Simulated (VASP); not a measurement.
**CmSb: single point with PBE+U**

CmSb:

```
CELL_PARAMETERS angstrom
3.94697 0.00000 0.00000
0.00000 3.94697 0.00000
0.00000 0.00000 3.94697
ATOMIC_POSITIONS crystal
Cm 0.00000 0.00000 0.00000
Sb 0.50000 0.50000 0.50000
```

```yaml
Program: VASP 6.6.1
Task: single point
Functional: PBE
Potentials_or_basis: VASP PAW PBE potentials, release 64 (Cm, Sb)
Cutoff: 520 eV
k_mesh: 8 × 8 × 8
Occupations: gaussian, width 0.05 eV
Spin: collinear spin
Starting_moments: "[7.86, -0.12] μB"
Hubbard_terms: Cm f U = 4.0 eV
```

```yaml
Pressure: -3.4 GPa
Net_moment: 7.36 μB per cell
Site_moments: Cm +7.05; Sb -0.08 μB
Valence_electrons_inside_the_program's_atomic_spheres: Cm 16.02; Sb 2.46
```

Levels at points of the mesh, in eV from the Fermi level:
Spin up:
```
           k point  band 12  band 13  band 14  band 15  band 16  band 17  band 18  band 19
(0.00, 0.00, 0.00)    -5.32    -0.94    -0.94     0.63     0.63     0.63     1.45     3.26
(0.50, 0.00, 0.00)    -5.29    -5.19    -0.78    -0.78    -0.28     3.52     4.25     5.08
(0.50, 0.50, 0.00)    -5.28    -2.44    -2.44    -1.55     1.59     1.59     1.80     2.40
(0.50, 0.50, 0.50)    -5.02    -3.59    -3.59    -3.59     3.34     3.34     3.34     4.61
```
Spin down:
```csv
k point,band 6,band 7,band 8,band 9,band 10,band 11
"(0.00, 0.00, 0.00)",0.22,0.22,0.23,0.23,0.23,2.38
"(0.50, 0.00, 0.00)",-4.73,-0.39,-0.39,1.15,1.93,2.29
"(0.50, 0.50, 0.00)",-2.38,-2.38,-0.44,0.79,2.32,2.32
"(0.50, 0.50, 0.50)",-3.33,-3.33,-3.33,2.37,2.37,2.37
```

Eigenvalues of the final occupation matrices:
```tsv
site	spin	trace	eigenvalues
site 1 f	1	6.93	0.99 0.99 0.99 0.99 0.99 0.99 0.99
site 1 f	2	0.06	0.00 0.00 0.00 0.01 0.01 0.01 0.03
```

It took 81 s on 1 thread of Intel(R) Xeon(R) 6975P-C (Granite Rapids), with other jobs on the host, peak memory 0.26 GiB.

Caveat: the magnetic or orbital state may not be the lowest; the cell stands under tension; spin-orbit coupling is left out, which moves the levels of the heavy elements; the U is typed as a test and isn't derived for this compound.
